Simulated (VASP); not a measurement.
Input of a VASP 6.6.1 run:

INCAR

```
PREC = Accurate
ENCUT = 520
EDIFF = 1E-7
ISMEAR = 0
SIGMA = 0.01
LREAL = Auto
LASPH = True
NELM = 100
ALGO = Normal
ISIF = 2
LWAVE = False
LCHARG = False
GGA = PE
NBANDS = 186
NELECT = 288.0
```

Contents of KPOINTS:

```
Automatic mesh
0
Gamma
  1 1 1
  0.25 0.25 0.25
```

POSCAR

```
Al36SiN35
1.0
    9.3892708692      0.0000000883      0.0000000000
   -4.6946355111      8.1313470516      0.0000000000
    0.0000000000      0.0000000000     10.0348065900
Al N Si
36 35 1
Direct
    0.2246512602      0.1121199859      0.2498337128
    0.1129197215      0.2231666980      0.4986754741
    0.2168265638      0.1080004707      0.7526244468
    0.1091668815      0.2213828733      1.0022817341
    0.2247615910      0.4460129262      0.2498186145
    0.1104653885      0.5558869141      0.5003341256
    0.2167859405      0.4422344458      0.7526606686
    0.1101513854      0.5551023181      1.0023381566
    0.2213645323      0.7774317466      0.2502425860
    0.1104881340      0.8882396981      0.5003397934
    0.2213782561      0.7774149425      0.7512874732
    0.1101610608      0.8886257216      1.0023080674
    0.5528068083      0.1119171018      0.2497658366
    0.4286507176      0.1918498102      0.5118109287
    0.5566140902      0.1079482696      0.7526431901
    0.4419057452      0.2185577189      0.9882812924
    0.5548513123      0.4439039956      0.2131921935
    0.4284575439      0.5703234775      0.5118381414
    0.5546886399      0.4440150388      0.7330254642
    0.4419303971      0.5568774045      0.9883363250
    0.5528401975      0.7741456627      0.2497635988
    0.4429164816      0.8882471927      0.5003320352
    0.5565170477      0.7819068335      0.7526512657
    0.4437146961      0.8886619293      1.0023280881
    0.8881396626      0.1106734140      0.2529654482
    0.7757264962      0.2230437712      0.4985534186
    0.8880771664      0.1106866971      0.7492393976
    0.7774949786      0.2212965059      1.0023336809
    0.8868853068      0.4459674999      0.2497249604
    0.8067959659      0.5700597177      0.5117273104
    0.8907999685      0.4421945835      0.7526399943
    0.7801879623      0.5568517260      0.9882848420
    0.8866716915      0.7741248701      0.2497932212
    0.7756230913      0.8858445607      0.4986482987
    0.8907585981      0.7819066019      0.7526135530
    0.7774192762      0.8896304185      1.0022695055
    0.2141613994      0.1027772808      0.4401359793
    0.1108007856      0.2218845434      0.1924665529
    0.2161885146      0.1088562014      0.9402844723
    0.1104016736      0.2216859332      0.6900154296
    0.2139560526      0.4454893599      0.4401840705
    0.1107239589      0.5553204247      0.1911857780
    0.2161655386      0.4414285937      0.9403675567
    0.1108431293      0.5558728159      0.6907970261
    0.2211143953      0.7776657073      0.4415923859
    0.1105815055      0.8881937809      0.1911107537
    0.2211854737      0.7776257909      0.9413345124
    0.1108244852      0.8879334844      0.6907988374
    0.5531667143      0.1024847237      0.4401475936
    0.4397333300      0.2134635794      0.1754815348
    0.5574799628      0.1088984685      0.9403178277
    0.4381025038      0.2103376999      0.7015697162
    0.4400115923      0.5589542866      0.1756067421
    0.5544424695      0.4443020153      0.9338123945
    0.4381939630      0.5604834621      0.7014980959
    0.5533179106      0.7847961958      0.4400997108
    0.4434854482      0.8881224235      0.1911730491
    0.5573506939      0.7826157075      0.9403310318
    0.4429191956      0.8878570475      0.6907933079
    0.8879256172      0.1108321488      0.4422850830
    0.7770129874      0.2217406460      0.1925690051
    0.8878773386      0.1109051261      0.9409097488
    0.7772112581      0.2216192666      0.6898946133
    0.8962474624      0.4455850245      0.4400740259
    0.7852682476      0.5589848445      0.1754766823
    0.8899147579      0.4413601182      0.9403249794
    0.7883372689      0.5606314161      0.7015089461
    0.8959509991      0.7845352485      0.4400907933
    0.7769803160      0.8880391613      0.1924346929
    0.8899050029      0.7825563423      0.9402757269
    0.7770725325      0.8883436203      0.6899922176
    0.5543566176      0.4442166710      0.4360696850
```

Potentials or basis: VASP PAW PBE potentials, release 64 (Al, N, Si).

Command:

```console
$ cat potpaw_PBE.64/Al/POTCAR potpaw_PBE.64/N/POTCAR potpaw_PBE.64/Si/POTCAR > POTCAR
$ mpirun -np 1 vasp_std > vasp.out
```

Question: What does it give for the largest force?

Answer: 0.076 eV/Å.

Forces in eV/Å, atoms in the order of the input:
```
Al   0.028 -0.020 -0.006
Al  -0.039  0.026 -0.004
Al   0.021 -0.019  0.006
Al  -0.026  0.012  0.006
Al   0.023 -0.015  0.003
Al  -0.020  0.023  0.007
Al   0.030 -0.010  0.001
Al  -0.027  0.015  0.003
Al   0.031 -0.020  0.004
Al  -0.042  0.022 -0.010
Al   0.023 -0.014  0.002
Al  -0.028  0.017  0.002
Al   0.029 -0.008  0.008
Al  -0.031  0.019 -0.003
Al   0.028 -0.016 -0.002
Al  -0.026  0.016  0.002
Al   0.030 -0.015  0.008
Al  -0.024  0.013 -0.008
Al   0.030 -0.017 -0.004
Al  -0.028  0.014  0.010
Al   0.027 -0.014  0.005
Al  -0.038  0.009  0.008
Al   0.024 -0.023  0.000
Al  -0.026  0.014  0.001
Al   0.023 -0.012  0.004
Al  -0.037  0.023 -0.003
Al   0.022 -0.016 -0.001
Al  -0.025  0.017  0.002
Al   0.023 -0.017  0.007
Al  -0.031  0.015 -0.001
Al   0.026 -0.015  0.000
Al  -0.027  0.013  0.005
Al   0.031 -0.013 -0.007
Al  -0.045  0.018 -0.001
Al   0.025 -0.010  0.004
Al  -0.023  0.014  0.001
N    0.046 -0.061  0.007
N   -0.038  0.017  0.000
N    0.043 -0.022  0.002
N   -0.037  0.017 -0.002
N    0.054 -0.024 -0.009
N   -0.039  0.023 -0.008
N    0.046 -0.020 -0.009
N   -0.033  0.022 -0.001
N    0.046 -0.025  0.003
N   -0.044  0.026  0.009
N    0.035 -0.020 -0.001
N   -0.039  0.022 -0.005
N    0.055  0.004 -0.008
N   -0.035  0.033  0.003
N    0.040 -0.027 -0.001
N   -0.034  0.032 -0.010
N   -0.057  0.022 -0.011
N    0.052 -0.029 -0.001
N   -0.054  0.035  0.012
N    0.047 -0.035 -0.001
N   -0.040  0.020 -0.007
N    0.044 -0.028 -0.004
N   -0.039  0.023 -0.001
N    0.036 -0.019 -0.001
N   -0.038  0.024 -0.010
N    0.034 -0.018  0.001
N   -0.044  0.021  0.006
N    0.023 -0.048 -0.001
N   -0.045  0.020  0.005
N    0.043 -0.026 -0.001
N   -0.041  0.014 -0.008
N    0.075 -0.006  0.009
N   -0.037  0.023  0.001
N    0.041 -0.023  0.002
N   -0.033  0.024 -0.002
Si   0.033 -0.015 -0.005
```

Caveat: the cell carries a net charge on a neutralising background, which shifts energy and pressure.

Time and hardware: the PBE single point behind this (72 atoms in its input) took 49 min of wall time on one MPI rank of Intel Xeon Platinum 8259CL (Skylake/Cascade Lake). The host was shared with other jobs, which can slow a run.
